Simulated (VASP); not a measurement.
Input of a VASP 6.6.1 run:

File INCAR:

```
PREC = Accurate ; ENCUT = 600
EDIFF = 1E-6 ; ISMEAR = 0
SIGMA = 0.02 ; LREAL = F
LASPH = T ; NELM = 120
ALGO = Normal ; ISIF = 2
LWAVE = F ; LCHARG = F
GGA = CA ; NBANDS = 20
GGA_COMPAT = F
```

File KPOINTS:

```
Automatic mesh
0
Gamma
  6 6 6
```

The input POSCAR:

```
CdF2
1.0
    0.0000000000      2.6489576094      2.6489576094
    2.6489576094      0.0000000000      2.6489576094
    2.6489576094      2.6489576094      0.0000000000
Cd F
1 2
Direct
    0.0000000000      0.0000000000      0.0000000000
    0.2500000000      0.2500000000      0.2500000000
    0.7500000000      0.7500000000      0.7500000000
```

Potentials or basis: VASP PAW LDA potentials, release 64 (Cd, F).

Launch:

```bash
$ cat potpaw_LDA.64/Cd/POTCAR potpaw_LDA.64/F/POTCAR > POTCAR
$ mpirun -np 1 vasp_std > vasp.out
```

Estimate the band gap on the k mesh.

3.00 eV (least direct gap 3.39 eV).

Estimate the pressure.

1.0 GPa.

A k mesh can miss the band edges.

The LDA single point behind this (3 atoms in its input) took 15 s of wall time on one MPI rank of Intel Xeon 8481C. The host was shared with other jobs.
